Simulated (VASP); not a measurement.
# InAs in VASP: single point with PBE+D3(BJ)

Aim: the single point of InAs with PBE+D3(BJ).

Program: VASP 6.6.1. These are calculated values, not measurements. Logs are shortened: lines on timing, memory, paths and dates and some standing lists are left out, and cuts for length are marked.

## Step 1: The cell of the first run

The cell holds a slab with vacuum, 4 atoms: a = 4.335 Å, b = 4.335 Å, c = 18.839 Å, α = 90.00°, β = 90.00°, γ = 120.00°.

## Step 2: Single point, PBE+D3(BJ)

File INCAR:

```
SYSTEM = InAs
PREC = Accurate
ENCUT = 400
EDIFF = 1E-6
ISMEAR = 0
SIGMA = 0.05
LREAL = .False.
LASPH = .True.
NELM = 120
ALGO = Normal
ISIF = 2
LWAVE = .False.
LCHARG = .True.
LDIPOL = .True.
IDIPOL = 3
DIPOL = 0.5 0.5 0.354
GGA = PE
IVDW = 12
LELF = .True.
LVHAR = .True.
LVACPOTAV = .True.
NBANDS = 26
GGA_COMPAT = .False.
NELMDL = -8
```

File KPOINTS:

```
regular mesh
0
Gamma
  6 6 1
  0 0 0
```

File POSCAR:

```
InAs
1.0
    4.3353547912      0.0000000000      0.0000000000
   -2.1676773956      3.7545273836      0.0000000000
    0.0000000000      0.0000000000     18.8390652132
In As
2 2
Direct
    0.3333333333      0.6666666667      0.2783079980
    0.0000000000      1.0000000000      0.4680994705
    0.6666666667      0.3333333333      0.2388653550
    0.3333333333      0.6666666667      0.4301592510
```

Potentials or basis: VASP PAW PBE potentials, release 64 (In_d, As).

Launch:

```console
> cat potpaw_PBE.64/In_d/POTCAR potpaw_PBE.64/As/POTCAR > POTCAR
> mpirun -np 1 vasp_std > vasp.out
```

OUTCAR:

```text
SYSTEM = InAs
   PREC = Accurate
   ENCUT = 400
   EDIFF = 1E-6
   ISMEAR = 0
   LREAL = .False.
   LASPH = .True.
   NELM = 120
   ISIF = 2
   GGA = PE
   IVDW = 12
   NELMDL = -8
 IVDW          = 12

 ion  position               nearest neighbor table
   1  0.333  0.667  0.278-   3 2.61   3 2.61   3 2.61   4 2.86
   2  0.000  0.000  0.468-   4 2.60   4 2.60   4 2.60
   3  0.667  0.333  0.239-   1 2.61   1 2.61   1 2.61
   4  0.333  0.667  0.430-   2 2.60   2 2.60   2 2.60   1 2.86

  LATTYP: Found a hexagonal cell.
 ALAT       =     4.3353547912
 C/A-ratio  =     4.3454494777

  Lattice vectors:

 A1 = (   4.3353547912,   0.0000000000,   0.0000000000)
 A2 = (  -2.1676773956,   3.7545273836,   0.0000000000)
 A3 = (   0.0000000000,   0.0000000000,  18.8390652132)

Analysis of symmetry for initial positions (statically):
=====================================================================
 Subroutine PRICEL returns:
 Original cell was already a primitive cell.

 Routine SETGRP: Setting up the symmetry group for a
 hexagonal supercell.

 Subroutine GETGRP returns: Found  6 space group operations
 (whereof  6 operations were pure point group operations)
 out of a pool of 24 trial point group operations.

The static configuration has the point symmetry C_3v.

Analysis of symmetry for dynamics (positions and initial velocities):
=====================================================================
 Subroutine PRICEL returns:
 Original cell was already a primitive cell.

 Routine SETGRP: Setting up the symmetry group for a
 hexagonal supercell.

 Subroutine GETGRP returns: Found  6 space group operations
 (whereof  6 operations were pure point group operations)
 out of a pool of 24 trial point group operations.

The dynamic configuration has the point symmetry C_3v.

 Subroutine INISYM returns: Found  6 space group operations
 (whereof  6 operations are pure point group operations),
 and found     1 'primitive' translations

----------------------------------------------------------------------------------------

                                     Primitive cell

  volume of cell :     306.6474

  direct lattice vectors                    reciprocal lattice vectors
     4.335354791  0.000000000  0.000000000     0.230661629  0.133172554  0.000000000
    -2.167677396  3.754527384  0.000000000     0.000000000  0.266345108  0.000000000
     0.000000000  0.000000000 18.839065213     0.000000000  0.000000000  0.053081190

  length of vectors
     4.335354791  4.335354791 18.839065213     0.266345108  0.266345108  0.053081190

  position of ions in fractional coordinates (direct lattice)
     0.333333333  0.666666667  0.278307998
     0.000000000  0.000000000  0.468099471
     0.666666667  0.333333333  0.238865355
     0.333333333  0.666666667  0.430159251

  ion indices of the primitive-cell ions
   primitive index   ion index
                 1           1
                 2           2
                 3           3
                 4           4

----------------------------------------------------------------------------------------

 KPOINTS: regular mesh

Automatic generation of k-mesh.
 Grid dimensions read from file:
 generate k-points for:    6    6    1

 Generating k-lattice:

  Cartesian coordinates                     Fractional coordinates (reciprocal lattice)
     0.038443605  0.022195426  0.000000000     0.166666667 -0.000000000  0.000000000
     0.000000000  0.044390851  0.000000000     0.000000000  0.166666667  0.000000000
     0.000000000  0.000000000  0.053081190     0.000000000  0.000000000  1.000000000

  Length of vectors
     0.044390851  0.044390851  0.053081190

  Shift w.r.t. Gamma in fractional coordinates (k-lattice)
     0.000000000  0.000000000  0.000000000

 Subroutine IBZKPT returns following result:
 ===========================================

 Found      7 irreducible k-points:

 Following reciprocal coordinates:
            Coordinates               Weight
  0.000000  0.000000  0.000000      1.000000
  0.166667  0.000000  0.000000      6.000000
  0.333333  0.000000  0.000000      6.000000
  0.500000  0.000000  0.000000      3.000000
  0.166667  0.166667  0.000000      6.000000
  0.333333  0.166667  0.000000     12.000000
  0.333333  0.333333  0.000000      2.000000
   k-points           NKPTS =      7   k-points in BZ     NKDIM =      7   number of bands    NBANDS=     26
   number of dos      NEDOS =    301   number of ions     NIONS =      4
   total plane-waves  NPLWV =  98784
   dimension x,y,z NGX =    28 NGY =   28 NGZ =  126
   dimension x,y,z NGXF=    56 NGYF=   56 NGZF=  252
   ions per type =               2   2
   NGX,Y,Z   is equivalent  to a cutoff of  10.74, 10.74, 11.12 a.u.
   NGXF,Y,Z  is equivalent  to a cutoff of  21.47, 21.47, 22.24 a.u.
 SYSTEM =  InAs
   PREC   = accura    normal or accurate (medium, high low for compatibility)
   ISTART =      0    job   : 0-new  1-cont  2-samecut
   ICHARG =      2    charge: 1-file 2-atom 10-const
   ISPIN  =      1    spin polarized calculation?
   LNONCOLLINEAR =      F non collinear calculations
   LSORBIT =      F    spin-orbit coupling
   LASPH  =      T    aspherical Exc in radial PAW
   ENCUT  =  400.0 eV  29.40 Ry    5.42 a.u.   7.07  7.07 30.72*2*pi/ulx,y,z
   NELM   =    120;   NELMIN=  2; NELMDL= -8     # of ELM steps
   EDIFF  = 0.1E-05   stopping-criterion for ELM
   LREAL  =      F    real-space projection
   EDIFFG = 0.1E-04   stopping-criterion for IOM
   NSW    =      0    number of steps for IOM
   IBRION =     -1    ionic relax: 0-MD 1-quasi-New 2-CG
   NFREE  =      0    steps in history (QN), initial steepest desc. (CG)
   ISIF   =      2    stress and relaxation
   ISYM   =      2    0-nonsym 1-usesym 2-fastsym
   POTIM  = 0.5000    time-step for ionic-motion
   TEBEG  =    0.0;   TEEND  =   0.0 temperature during run
   PSTRESS=    0.0 pullay stress
   NELECT =      36.0000    total number of electrons
   NUPDOWN=      -1.0000    fix difference up-down
   EMIN   =  10.00;   EMAX   =-10.00  energy-range for DOS
   EFERMI =   0.00;   METHOD = LEGACY
   ISMEAR =     0;   SIGMA  =   0.05  broadening in eV -4-tet -1-fermi 0-gaus
   EFERMI_NEDOS =   21; number of points for ismear=-14 and -15
   IALGO  =     38    algorithm
   IMIX   =      4    mixing-type and parameters
     AMIX     =   0.40;   BMIX     =  1.00
     AMIX_MAG =   1.60;   BMIX_MAG =  1.00
  volume/ion in A,a.u.               =      76.66       517.34
  Fermi-wavevector in a.u.,A,eV,Ry     =   0.801609  1.514821  8.742790  0.642577
  Thomas-Fermi vector in A             =   1.909129
   LORBIT       =      0    0 simple, 1 ext, 2 COOP (PROOUT), +10 PAW based schemes
   GGA     = PE    functional components
   LHFCALC =     F    Hartree Fock is set to
   AEXX    =    0.0000 exact exchange contribution
   IVDW    =    12    specifies the selected vdW correction
   LEPSILON=     F    determine dielectric tensor
   LRPA    =     F    only Hartree local field effects (RPA)
 non-spin polarized calculation
 Gauss-broadening in eV      SIGMA  =   0.05
  energy-cutoff  :      400.00
  volume of cell :      306.65
 maximum number of plane-waves:      5613
   NGX = 15   NGY = 15   NGZ = 61

 number of electron      36.0000008 magnetization

 dipolmoment           0.000000      0.000000     -0.186772 electrons x Angstroem

 Free energy of the ion-electron system (eV)
  ---------------------------------------------------
  ext. energy  EPLUGINS =         0.00000000
  ---------------------------------------------------
  free energy    TOTEN  =       -14.08123264 eV

  energy without entropy =      -14.08102574  energy(sigma->0) =      -14.08112919

 E-fermi :  -1.0473     XC(G=0):  -4.0366

 val. band max:       -1.1290062005   @ k =   0.0000   0.0000   0.0000
 cond. band min:      -0.9752812406   @ k =   0.0000   0.0000   0.0000
 fundamental gap:      0.1537249600
 Fermi energy:        -1.0472975035

 k-point     1 :       0.0000    0.0000    0.0000
  band No.  band energies     occupation
      1     -16.3455      2.00000
      2     -16.2441      2.00000
      3     -16.2441      2.00000
      4     -16.1579      2.00000
      5     -16.1579      2.00000
      6     -15.2549      2.00000
[... 18 lines left out ...]
     25       3.6895      0.00000
     26       3.6978      0.00000

 k-point     2 :       0.1667    0.0000    0.0000
  band No.  band energies     occupation
      1     -16.3454      2.00000
      2     -16.2523      2.00000
      3     -16.2395      2.00000
      4     -16.1618      2.00000
      5     -16.1494      2.00000
      6     -15.2490      2.00000
[... 18 lines left out ...]
     25       3.3774      0.00000
     26       4.0319      0.00000

 k-point     3 :       0.3333    0.0000    0.0000
  band No.  band energies     occupation
      1     -16.3592      2.00000
      2     -16.2548      2.00000
      3     -16.2339      2.00000
      4     -16.1688      2.00000
      5     -16.1289      2.00000
      6     -15.2488      2.00000
[... 18 lines left out ...]
     25       4.3326      0.00000
     26       4.6007      0.00000

 k-point     4 :       0.5000    0.0000    0.0000
  band No.  band energies     occupation
      1     -16.3711      2.00000
      2     -16.2512      2.00000
      3     -16.2323      2.00000
      4     -16.1717      2.00000
      5     -16.1171      2.00000
      6     -15.2553      2.00000
[... 18 lines left out ...]
     25       4.5038      0.00000
     26       5.1722      0.00000

 k-point     5 :       0.1667    0.1667    0.0000
  band No.  band energies     occupation
      1     -16.3516      2.00000
      2     -16.2570      2.00000
      3     -16.2356      2.00000
      4     -16.1660      2.00000
      5     -16.1364      2.00000
      6     -15.2447      2.00000
[... 18 lines left out ...]
     25       3.6618      0.00000
     26       4.2373      0.00000

 k-point     6 :       0.3333    0.1667    0.0000
  band No.  band energies     occupation
      1     -16.3638      2.00000
      2     -16.2527      2.00000
      3     -16.2352      2.00000
      4     -16.1689      2.00000
      5     -16.1238      2.00000
      6     -15.2471      2.00000
[... 18 lines left out ...]
     25       4.4377      0.00000
     26       4.8668      0.00000

 k-point     7 :       0.3333    0.3333    0.0000
  band No.  band energies     occupation
      1     -16.3624      2.00000
      2     -16.2508      2.00000
      3     -16.2378      2.00000
      4     -16.1667      2.00000
      5     -16.1265      2.00000
      6     -15.2419      2.00000
[... 18 lines left out ...]
     25       4.7695      0.00000
     26       4.8814      0.00000

------------------------ aborting loop because EDIFF is reached ----------------------------------------

 Edisp (eV)   -0.83669

 E8    (eV) :    -0.4037

  FORCE on cell =-STRESS in cart. coord.  units (eV):
  Direction    XX          YY          ZZ          XY          YZ          ZX
  --------------------------------------------------------------------------------------
  -------------------------------------------------------------------------------------
  Total       0.44939     0.44939    -0.02207    -0.00000     0.00000     0.00000
  in kB       2.34800     2.34800    -0.11530    -0.00000     0.00000     0.00000
  external pressure =        1.53 kB  Pullay stress =        0.00 kB

 VOLUME and BASIS-vectors are now :
 -----------------------------------------------------------------------------
  energy-cutoff  :      400.00
  volume of cell :      306.65
      direct lattice vectors                 reciprocal lattice vectors
     4.335354791  0.000000000  0.000000000     0.230661629  0.133172554  0.000000000
    -2.167677396  3.754527384  0.000000000     0.000000000  0.266345108  0.000000000
     0.000000000  0.000000000 18.839065213     0.000000000  0.000000000  0.053081190

 POSITION                                       TOTAL-FORCE (eV/Angst)
 -----------------------------------------------------------------------------------
     -0.00000      2.50302      5.24306         0.000000     -0.000000      0.002830
      0.00000      0.00000      8.81856        -0.000000      0.000000      0.008926
      2.16768      1.25151      4.50000        -0.000000      0.000000     -0.005620
     -0.00000      2.50302      8.10380        -0.000000      0.000000     -0.006136
 -----------------------------------------------------------------------------------
    total drift:                               -0.000000      0.000000     -0.000385

  FREE ENERGIE OF THE ION-ELECTRON SYSTEM (eV)
  ---------------------------------------------------
  free  energy   TOTEN  =       -14.9179187045 eV

  energy  without entropy=      -14.9177117999  energy(sigma->0) =      -14.91781525

 vacuum level on the upper side and lower side of the slab         2.219         4.295
```

It took 67 s on 1 thread of Intel Xeon 8481C, shared host; peak memory 0.31 GiB.

What came out:

```
Free energy                : -14.9179 eV
Largest force              : 0.009 eV/Å
Band gap on the k mesh     : 0.15 eV
Dispersion energy per atom : -0.209 eV
```

Forces in eV/Å, atoms in the order of the input:
```
In   0.000  0.000  0.003
In   0.000  0.000  0.009
As   0.000  0.000 -0.006
As   0.000  0.000 -0.006
```

Caveat: semilocal functionals underestimate gaps, and a narrow one can read as zero; spin-orbit coupling is left out, which moves the levels of the heavy elements.
